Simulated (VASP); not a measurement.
# HC18Cl in VASP: notebook

The runs below take HC18Cl through single point, with PBE.

Program: VASP 6.6.1. These are calculated values, not measurements. Logs are shortened: lines on timing, memory, paths and dates and some standing lists are left out, and cuts for length are marked.

## 1. The cell of the first run

The cell holds a slab with vacuum, 20 atoms: a = 7.398 Å, b = 7.398 Å, c = 13.000 Å, α = 90.00°, β = 90.00°, γ = 120.00°.

## 2. Single point, PBE

File INCAR:

```
  PREC = Accurate
  ENCUT = 520
  EDIFF = 1E-6
  ISMEAR = 0
  SIGMA = 0.02
  LREAL = Auto
  LASPH = True
  NELM = 60
  ALGO = Normal
  ISIF = 2
  LWAVE = False
  LCHARG = False
  GGA = PE
  NBANDS = 56
```

File KPOINTS:

```
Automatic mesh
0
Gamma
  2 2 1
```

File POSCAR:

```
HC18Cl
1.0
    7.3980000000      0.0000000000      0.0000000000
   -3.6990000000      6.4068560000      0.0000000000
    0.0000000000      0.0000000000     13.0000000000
C Cl H
18 1 1
Direct
   -0.0027488378      0.0037410959      0.0731842476
    0.2199593203      0.1169084937      0.0730747426
   -0.0027384539      0.3372848669      0.0734599267
    0.2201175924      0.4503606907      0.0732108826
   -0.0027404604      0.6706308172      0.0731314363
    0.2199789930      0.7836702079      0.0731573823
    0.3305433226      0.0038741714      0.0731088746
    0.5532010704      0.1169072710      0.0730947826
    0.3305990709      0.3371852604      0.0730788737
    0.5532669840      0.4502670513      0.0730826580
    0.3306061841      0.6705773765      0.0731674272
    0.5532889013      0.7835391688      0.0731629858
    0.6636936543      0.0037159818      0.0732126698
    0.8865048591      0.1167564921      0.0733894424
    0.6638090179      0.3371712981      0.0730648763
    0.8865173674      0.4504228509      0.0731664949
    0.6639118683      0.6704924138      0.0731480469
    0.8866005361      0.7835710986      0.0731404982
    0.9727726516      0.2811938709      0.3685663596
    0.9713316586      0.2785261220      0.2690131919
```

Potentials or basis: VASP PAW PBE potentials, release 64 (C, Cl, H).

Launch:

```
> cat potpaw_PBE.64/C/POTCAR potpaw_PBE.64/Cl/POTCAR potpaw_PBE.64/H/POTCAR > POTCAR
> mpirun -np 1 vasp_std > vasp.out
```

OUTCAR:

```text
PREC = Accurate
   ENCUT = 520
   EDIFF = 1E-6
   ISMEAR = 0
   LREAL = Auto
   LASPH = True
   NELM = 60
   ISIF = 2
   GGA = PE

 ion  position               nearest neighbor table
   1  0.997  0.004  0.073-  18 1.41   2 1.43  14 1.43
   2  0.220  0.117  0.073-   9 1.41   1 1.43   7 1.43
   3  0.997  0.337  0.073-  14 1.41   4 1.43  16 1.43
   4  0.220  0.450  0.073-  11 1.41   3 1.43   9 1.43
   5  0.997  0.671  0.073-  16 1.41   6 1.43  18 1.43
   6  0.220  0.784  0.073-   7 1.41   5 1.43  11 1.43
[... 10 lines left out ...]
  17  0.664  0.670  0.073-  10 1.41  18 1.43  12 1.43
  18  0.887  0.784  0.073-   1 1.41  17 1.43   5 1.43
  19  0.973  0.281  0.369-  20 1.29
  20  0.971  0.279  0.269-  19 1.29

  LATTYP: Found a hexagonal cell.
 ALAT       =     7.3980000000
 C/A-ratio  =     1.7572316842

  Lattice vectors:

 A1 = (   7.3980000000,   0.0000000000,   0.0000000000)
 A2 = (  -3.6990000000,   6.4068560000,   0.0000000000)
 A3 = (   0.0000000000,   0.0000000000,  13.0000000000)

Analysis of symmetry for initial positions (statically):
=====================================================================
 Subroutine PRICEL returns:
 Original cell was already a primitive cell.

 Routine SETGRP: Setting up the symmetry group for a
 hexagonal supercell.

 Subroutine GETGRP returns: Found  1 space group operations
 (whereof  1 operations were pure point group operations)
 out of a pool of 24 trial point group operations.

The static configuration has the point symmetry C_1 .

Analysis of symmetry for dynamics (positions and initial velocities):
=====================================================================
 Subroutine PRICEL returns:
 Original cell was already a primitive cell.

 Routine SETGRP: Setting up the symmetry group for a
 hexagonal supercell.

 Subroutine GETGRP returns: Found  1 space group operations
 (whereof  1 operations were pure point group operations)
 out of a pool of 24 trial point group operations.

The dynamic configuration has the point symmetry C_1 .

 Subroutine INISYM returns: Found  1 space group operations
 (whereof  1 operations are pure point group operations),
 and found     1 'primitive' translations

[... 111 lines left out ...]
   EDIFFG = 0.1E-04   stopping-criterion for IOM
   NSW    =      0    number of steps for IOM
   IBRION =     -1    ionic relax: 0-MD 1-quasi-New 2-CG
   NFREE  =      0    steps in history (QN), initial steepest desc. (CG)
   ISIF   =      2    stress and relaxation
   ISYM   =      2    0-nonsym 1-usesym 2-fastsym
   POTIM  = 0.5000    time-step for ionic-motion
   TEBEG  =    0.0;   TEEND  =   0.0 temperature during run
   PSTRESS=    0.0 pullay stress
   NELECT =      80.0000    total number of electrons
   NUPDOWN=      -1.0000    fix difference up-down
   EMIN   =  10.00;   EMAX   =-10.00  energy-range for DOS
   EFERMI =   0.00;   METHOD = LEGACY
   ISMEAR =     0;   SIGMA  =   0.02  broadening in eV -4-tet -1-fermi 0-gaus
   EFERMI_NEDOS =   21; number of points for ismear=-14 and -15
   IALGO  =     38    algorithm
   IMIX   =      4    mixing-type and parameters
     AMIX     =   0.40;   BMIX     =  1.00
     AMIX_MAG =   1.60;   BMIX_MAG =  1.00
  volume/ion in A,a.u.               =      30.81       207.91
  Fermi-wavevector in a.u.,A,eV,Ry     =   0.828967  1.566521  9.349739  0.687186
  Thomas-Fermi vector in A             =   1.941434
   LORBIT       =      0    0 simple, 1 ext, 2 COOP (PROOUT), +10 PAW based schemes
   GGA     = PE    functional components
   LHFCALC =     F    Hartree Fock is set to
   AEXX    =    0.0000 exact exchange contribution
   IVDW    =     0    specifies the selected vdW correction
   LEPSILON=     F    determine dielectric tensor
   LRPA    =     F    only Hartree local field effects (RPA)
 non-spin polarized calculation
 Gauss-broadening in eV      SIGMA  =   0.02
  energy-cutoff  :      520.00
  volume of cell :      616.17
 maximum number of plane-waves:     16651
 NGX is ok and might be reduce to    56

 number of electron      80.0000001 magnetization

 Free energy of the ion-electron system (eV)
  ---------------------------------------------------
  ext. energy  EPLUGINS =         0.00000000
  ---------------------------------------------------
  free energy    TOTEN  =      -171.73548383 eV

  energy without entropy =     -171.73548382  energy(sigma->0) =     -171.73548382

 E-fermi :  -1.8988     XC(G=0):  -3.9774

 val. band max:       -1.9727684796   @ k =   0.0000   0.0000   0.0000
 cond. band min:      -1.8247997514   @ k =   0.0000   0.0000   0.0000
 fundamental gap:      0.1479687281
 Fermi energy:        -1.8987850682

 k-point     1 :       0.0000    0.0000    0.0000
  band No.  band energies     occupation
      1     -21.4219      2.00000
      2     -18.8648      2.00000
      3     -18.8458      2.00000
      4     -18.8371      2.00000
      5     -18.8305      2.00000
      6     -18.8294      2.00000
[... 209 lines left out ...]
     51       3.8352      0.00000
     52       3.8988      0.00000
 [bands above 52 left out]

------------------------ aborting loop because EDIFF is reached ----------------------------------------

  FORCE on cell =-STRESS in cart. coord.  units (eV):
  Direction    XX          YY          ZZ          XY          YZ          ZX
  --------------------------------------------------------------------------------------
  -------------------------------------------------------------------------------------
  Total        6.0300920     -2.9626275     -0.3394386     -1.2673670     -0.0101602     -0.0062583
  in kB       15.6794880     -7.7034449     -0.8826106     -3.2954167     -0.0264185     -0.0162728
  external PRESSURE =       2.3644775 kB  Pullay stress =       0.0000000 kB

 VOLUME and BASIS-vectors are now :
 -----------------------------------------------------------------------------
  energy-cutoff  :      520.00
  volume of cell :      616.17
      direct lattice vectors                 reciprocal lattice vectors
     7.398000000  0.000000000  0.000000000     0.135171668  0.078041398  0.000000000
    -3.699000000  6.406856000  0.000000000     0.000000000  0.156082796  0.000000000
     0.000000000  0.000000000 13.000000000     0.000000000  0.000000000  0.076923077

 POSITION                                       TOTAL-FORCE (eV/Angst)
 -----------------------------------------------------------------------------------
      7.36383      0.02397      0.95140        -0.008101      0.002199      0.000806
      1.19481      0.74902      0.94997         0.002857     -0.004683     -0.000935
      6.13012      2.16094      0.95498        -0.017274      0.007768      0.006866
     -0.03745      2.88540      0.95174         0.015776     -0.000564     -0.000532
      4.89706      4.29664      0.95071        -0.003470     -0.000184     -0.001520
     -1.27139      5.02086      0.95105         0.011468     -0.008169     -0.000396
[... 12 lines left out ...]
      6.15644      1.80157      4.79136         0.000544     -0.003121     -0.148653
      6.15564      1.78448      3.49717        -0.000431      0.001248      0.146163
 -----------------------------------------------------------------------------------
    total drift:                               -0.000817      0.015733      0.060313

  FREE ENERGIE OF THE ION-ELECTRON SYSTEM (eV)
  ---------------------------------------------------
  free  energy   TOTEN  =      -171.7354838262 eV

  energy  without entropy=     -171.7354838198  energy(sigma->0) =     -171.73548382
```

Run time: 6.1 min. Hardware: 1 thread of Intel Xeon Platinum 8375C at 2.90GHz (Ice Lake), shared host; peak memory 0.63 GiB.

What came out:

```
Free energy            : -171.7355 eV
Largest force          : 0.149 eV/Å
Band gap on the k mesh : 0.15 eV
```

Forces in eV/Å, atoms in the order of the input:
```
C   -0.008  0.002  0.001
C    0.003 -0.005 -0.001
C   -0.017  0.008  0.007
C    0.016 -0.001 -0.001
C   -0.003  0.000 -0.002
C    0.011 -0.008  0.000
C   -0.007  0.006 -0.003
C    0.011 -0.005  0.004
C   -0.009  0.006  0.000
C    0.005 -0.002 -0.003
C   -0.012  0.004  0.001
C    0.009 -0.010  0.004
C   -0.006  0.021  0.000
C    0.001 -0.008  0.000
C    0.000  0.003  0.001
C    0.017 -0.009 -0.003
C   -0.011  0.008 -0.004
C    0.000 -0.009  0.001
Cl   0.001 -0.003 -0.149
H    0.000  0.001  0.146
```

Levels at points of the mesh, in eV from the valence-band top:
```
           k point  band 38  band 39  band 40  band 41  band 42  band 43
(0.00, 0.00, 0.00)    -2.79    -0.03     0.00     0.15     0.16     3.22
(0.50, 0.00, 0.00)    -2.54    -2.52    -2.31     1.78     2.46     2.51
(0.00, 0.50, 0.00)    -2.58    -2.56    -2.20     1.60     2.56     2.59
(0.50, 0.50, 0.00)    -2.55    -2.53    -2.35     1.85     2.48     2.53
```

Caveat: the k points lie up to 0.49 Å⁻¹ apart; there is no dipole correction, which matters where the two faces differ.

## 3. Single point, PBE

File INCAR:

```
SYSTEM = HC18Cl
  ALGO = Normal
  EDIFF = 1E-6
  ENCUT = 520
  GGA = PE
  ISIF = 2
  ISMEAR = 0
  LASPH = .TRUE.
  LCHARG = .TRUE.
  LELF = .TRUE.
  LREAL = Auto
  LVHAR = .TRUE.
  LWAVE = .FALSE.
  NBANDS = 56
  NELM = 60
  PREC = Accurate
  SIGMA = 0.02
```

File KPOINTS:

```
k-points
0
G
  2 2 1
  0 0 0
```

File POSCAR:

```
HC18Cl
1.0
    7.3980000000      0.0000000000      0.0000000000
   -3.6990000000      6.4068560000      0.0000000000
    0.0000000000      0.0000000000     13.0000000000
C Cl H
18 1 1
Direct
   -0.0027487823      0.0037411485      0.0731842308
    0.2199593924      0.1169085118      0.0730747692
   -0.0027384470      0.3372849335      0.0734599231
    0.2201176184      0.4503606761      0.0732108462
   -0.0027404231      0.6706308055      0.0731314615
    0.2199789131      0.7836701808      0.0731573846
    0.3305433105      0.0038741311      0.0731088462
    0.5532011309      0.1169072631      0.0730947692
    0.3305990865      0.3371851966      0.0730788462
    0.5532669277      0.4502670264      0.0730826923
    0.3306062308      0.6705774252      0.0731674615
    0.5532889432      0.7835392274      0.0731630000
    0.6636936409      0.0037160192      0.0732126923
    0.8865048994      0.1167564871      0.0733894615
    0.6638089562      0.3371713052      0.0730648462
    0.8865172920      0.4504227971      0.0731664615
    0.6639119005      0.6704923601      0.0731480769
    0.8866004841      0.7835710682      0.0731405385
    0.9727726868      0.2811939273      0.3685663846
    0.9713317473      0.2785261601      0.2690131538
```

Potentials or basis: VASP PAW PBE potentials, release 64 (C, Cl, H).

Launch:

```
> cat potpaw_PBE.64/C/POTCAR potpaw_PBE.64/Cl/POTCAR potpaw_PBE.64/H/POTCAR > POTCAR
> mpirun -np 1 vasp_std > vasp.out
```

Run time: 5.3 min. Hardware: 1 thread of Intel Xeon Platinum 8375C at 2.90GHz (Ice Lake), shared host; peak memory 0.64 GiB.

It converged, with:

```
Free energy            : -171.7355 eV
Largest force          : 0.149 eV/Å
Band gap on the k mesh : 0.15 eV
```

Forces in eV/Å, atoms in the order of the input:
```
C   -0.008  0.002  0.001
C    0.003 -0.005 -0.001
C   -0.017  0.008  0.007
C    0.016 -0.001 -0.001
C   -0.004  0.000 -0.002
C    0.011 -0.008  0.000
C   -0.007  0.006 -0.003
C    0.011 -0.005  0.004
C   -0.009  0.006  0.000
C    0.005 -0.002 -0.003
C   -0.012  0.004  0.001
C    0.009 -0.010  0.004
C   -0.006  0.021  0.000
C    0.001 -0.008  0.000
C    0.000  0.003  0.001
C    0.017 -0.009 -0.003
C   -0.011  0.008 -0.004
C    0.000 -0.009  0.001
Cl   0.001 -0.003 -0.149
H    0.000  0.001  0.146
```

Levels at points of the mesh, in eV from the valence-band top:
| k point | band 37 | band 38 | band 39 | band 40 | band 41 | band 42 | band 43 | band 44 |
| --- | --- | --- | --- | --- | --- | --- | --- | --- |
| (0.00, 0.00, 0.00) | -3.15 | -2.79 | -0.03 | 0.00 | 0.15 | 0.16 | 3.22 | 4.32 |
| (0.50, 0.00, 0.00) | -2.61 | -2.54 | -2.52 | -2.31 | 1.78 | 2.46 | 2.51 | 2.66 |
| (0.00, 0.50, 0.00) | -2.59 | -2.58 | -2.56 | -2.20 | 1.60 | 2.56 | 2.59 | 2.62 |
| (0.50, 0.50, 0.00) | -2.59 | -2.55 | -2.53 | -2.35 | 1.85 | 2.48 | 2.53 | 2.63 |

Caveat: the k points lie up to 0.49 Å⁻¹ apart; there is no dipole correction, which matters where the two faces differ.

## 4. Single point, PBE

File INCAR:

```
SYSTEM = HC18Cl
PREC     = Accurate       ! precision mode
ENCUT    = 520            ! plane-wave cutoff, eV
EDIFF    = 1E-6           ! SCF threshold, eV
ISMEAR   = 0              ! smearing method
SIGMA    = 0.02           ! smearing width, eV
LREAL    = Auto         
LASPH    = .True.         ! aspherical terms in the spheres
NELM     = 60             ! most SCF steps
ALGO     = Normal         ! electronic algorithm
ISIF     = 2              ! what is computed and relaxed
LWAVE    = .False.        ! write WAVECAR
LCHARG   = .False.        ! write CHGCAR
GGA      = PE             ! functional
NBANDS   = 56             ! bands
```

File KPOINTS:

```
Automatic mesh
0
Gamma
  2 2 1
  0 0 0
```

File POSCAR:

```
HC18Cl
1.0
    7.3980000000      0.0000000000      0.0000000000
   -3.6990000000      6.4068560000      0.0000000000
    0.0000000000      0.0000000000     13.0000000000
C Cl H
18 1 1
Direct
   -0.0034720233      0.0038964509      0.0730221538
    0.2191026302      0.1170279151      0.0728976923
   -0.0034436571      0.3374430454      0.0734499231
    0.2192786462      0.4504924100      0.0730744615
   -0.0034742318      0.6707625394      0.0730604615
    0.2190941404      0.7837649231      0.0730503846
    0.3298616946      0.0040505046      0.0729793846
    0.5523563526      0.1170138676      0.0730365385
    0.3299126717      0.3373746811      0.0728946154
    0.5524168475      0.4503903319      0.0729510000
    0.3298963242      0.6707723726      0.0730417692
    0.5524278600      0.7836708051      0.0730440769
    0.6630408861      0.0039398419      0.0731566923
    0.8856424887      0.1168551314      0.0733180000
    0.6631279412      0.3373556390      0.0730288462
    0.8856667573      0.4504838255      0.0731915385
    0.6631876167      0.6706815324      0.0730210000
    0.8856910679      0.7836500461      0.0730126923
    1.0545786093      0.2726860101      0.3675968462
    1.0146936486      0.2844846208      0.2717878462
```

Potentials or basis: VASP PAW PBE potentials, release 64 (C, Cl, H).

Launch:

```
> cat potpaw_PBE.64/C/POTCAR potpaw_PBE.64/Cl/POTCAR potpaw_PBE.64/H/POTCAR > POTCAR
> mpirun -np 1 vasp_std > vasp.out
```

OUTCAR:

```text
SYSTEM = HC18Cl
   PREC = Accurate
   ENCUT = 520
   EDIFF = 1E-6
   ISMEAR = 0
   LREAL = Auto
   LASPH = .True.
   NELM = 60
   ISIF = 2
   GGA = PE

 ion  position               nearest neighbor table
   1  0.997  0.004  0.073-  18 1.41   2 1.43  14 1.43
   2  0.219  0.117  0.073-   9 1.41   1 1.43   7 1.43
   3  0.997  0.337  0.073-  14 1.41   4 1.43  16 1.43
   4  0.219  0.450  0.073-  11 1.41   3 1.43   9 1.43
   5  0.997  0.671  0.073-  16 1.41   6 1.43  18 1.43
[... 450 lines left out ...]
  Total        5.8999713     -2.8643506     -0.2918857     -1.6715851      0.0030812     -0.0578893
  in kB       15.3411474     -7.4479047     -0.7589632     -4.3464674      0.0080118     -0.1505242
  external PRESSURE =       2.3780931 kB  Pullay stress =       0.0000000 kB

 VOLUME and BASIS-vectors are now :
 -----------------------------------------------------------------------------
  energy-cutoff  :      520.00
  volume of cell :      616.17
      direct lattice vectors                 reciprocal lattice vectors
     7.398000000  0.000000000  0.000000000     0.135171668  0.078041398  0.000000000
    -3.699000000  6.406856000  0.000000000     0.000000000  0.156082796  0.000000000
     0.000000000  0.000000000 13.000000000     0.000000000  0.000000000  0.076923077

 POSITION                                       TOTAL-FORCE (eV/Angst)
 -----------------------------------------------------------------------------------
      7.35790      0.02496      0.94929         0.000610     -0.000042     -0.001135
      1.18804      0.74978      0.94767         0.000283     -0.004072     -0.004084
      6.12432      2.16195      0.95485        -0.006977     -0.004456      0.002808
     -0.04415      2.88624      0.94997         0.004017     -0.004472     -0.000173
      4.89115      4.29748      0.94979        -0.004772     -0.000557     -0.001343
     -1.27829      5.02147      0.94965         0.000935     -0.000200     -0.000339
[... 12 lines left out ...]
     -0.60489      1.74706      4.77876        -0.035347      0.006044     -0.121591
     -0.94360      1.82265      3.53324         0.030449     -0.009128      0.117872
 -----------------------------------------------------------------------------------
    total drift:                                0.001907      0.019158      0.054953

  FREE ENERGIE OF THE ION-ELECTRON SYSTEM (eV)
  ---------------------------------------------------
  free  energy   TOTEN  =      -171.7347655457 eV

  energy  without entropy=     -171.7347655402  energy(sigma->0) =     -171.73476554
```

stdout:

```text
POSCAR found type information on POSCAR C ClH
 POSCAR found :  3 types and      20 ions
 scaLAPACK will be used
 LDA part: xc-table for (Slater+PW92), standard interpolation
 POSCAR, INCAR and KPOINTS ok, starting setup
 FFT: planning ... GRIDC
 FFT: planning ... GRID_SOFT
 FFT: planning ... GRID
 WAVECAR not read
 entering main loop
```

It took 5.4 min on 1 thread of Intel Xeon Platinum 8375C at 2.90GHz (Ice Lake), shared host; peak memory 0.64 GiB.

What came out:

```yaml
Free_energy: -171.7348 eV
Largest_force: 0.127 eV/Å
Band_gap_on_the_k_mesh: 0.15 eV
```

Forces in eV/Å, atoms in the order of the input:
```
C    0.001  0.000 -0.001
C    0.000 -0.004 -0.004
C   -0.007 -0.004  0.003
C    0.004 -0.004  0.000
C   -0.005 -0.001 -0.001
C    0.001  0.000  0.000
C   -0.002  0.003  0.000
C    0.001  0.005  0.001
C    0.002 -0.001  0.000
C   -0.002  0.002 -0.001
C    0.003  0.000  0.002
C   -0.002 -0.002  0.003
C    0.000  0.007  0.003
C    0.001  0.006  0.000
C    0.002 -0.006  0.003
C    0.006  0.003 -0.003
C    0.001 -0.003  0.000
C    0.000  0.002 -0.001
Cl  -0.035  0.006 -0.122
H    0.030 -0.009  0.118
```

Levels at points of the mesh, in eV from the valence-band top:
```csv
k point,band 36,band 37,band 38,band 39,band 40,band 41,band 42,band 43,band 44,band 45
"(0.00, 0.00, 0.00)",-3.25,-3.15,-2.79,-0.02,0.00,0.15,0.16,3.19,4.28,4.58
"(0.50, 0.00, 0.00)",-2.64,-2.61,-2.54,-2.52,-2.30,1.77,2.47,2.51,2.67,2.69
"(0.00, 0.50, 0.00)",-2.62,-2.59,-2.58,-2.56,-2.20,1.61,2.55,2.58,2.63,2.65
"(0.50, 0.50, 0.00)",-2.62,-2.59,-2.55,-2.53,-2.35,1.86,2.49,2.53,2.62,2.65
```

Caveat: the k points lie up to 0.49 Å⁻¹ apart; there is no dipole correction, which matters where the two faces differ.
